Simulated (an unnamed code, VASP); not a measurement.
## BP: VASP beside the unnamed code

```
B P
1.0
     0.00000    2.24538    2.24538
     2.24538    0.00000    2.24538
     2.24538    2.24538    0.00000
B P
1 1
Direct
  0.00000 0.00000 0.00000
  0.25000 0.25000 0.25000
```

Alike in both runs: functional LDA; k mesh 8 × 8 × 8; occupations gaussian, width 0.02 eV; no spin polarisation.

The unnamed code relaxed the structure, and its values are those at the end. VASP's run is a single point on that final structure, the one shown.

|  | VASP | unnamed code |
| --- | --- | --- |
| version | VASP 6.6.1 | unnamed code |
| potentials or method | VASP PAW LDA potentials, release 64 (B, P), cutoff 500 eV | scalar-relativistic, plane waves, PAW |
| valence electrons in the cell | 8 | 8 |

```csv
,VASP,unnamed code,unnamed code less VASP
gap on the k mesh at the Fermi level (eV),1.18,1.18,-0.001
least direct gap on the mesh (eV),3.43,3.43,-0.003
pressure (GPa),-0.1,0.0,+0.12
```

LDA's correlation is that of Perdew and Zunger in VASP and of Perdew and Wang (1992) in the unnamed code.

Run times:

|  | VASP | unnamed code |
| --- | --- | --- |
| wall time | not given | 1.3 s |
| run on | 1 core | 4 threads |
| processor | Intel Xeon 8259CL | Intel Xeon 6975P-C (Granite Rapids) |
| launch command | `mpirun -np 1 vasp_std > vasp.out` | `dft run input.yaml --threads 4 --pin off --max-ram 10240MiB --backend cpu --events-out ev --progress --plain --runs-dir out` |

Each run was timed once on a shared host, so it is rough. The unnamed code's time covers its whole relaxation, of 7 steps. The unnamed code was a development build.
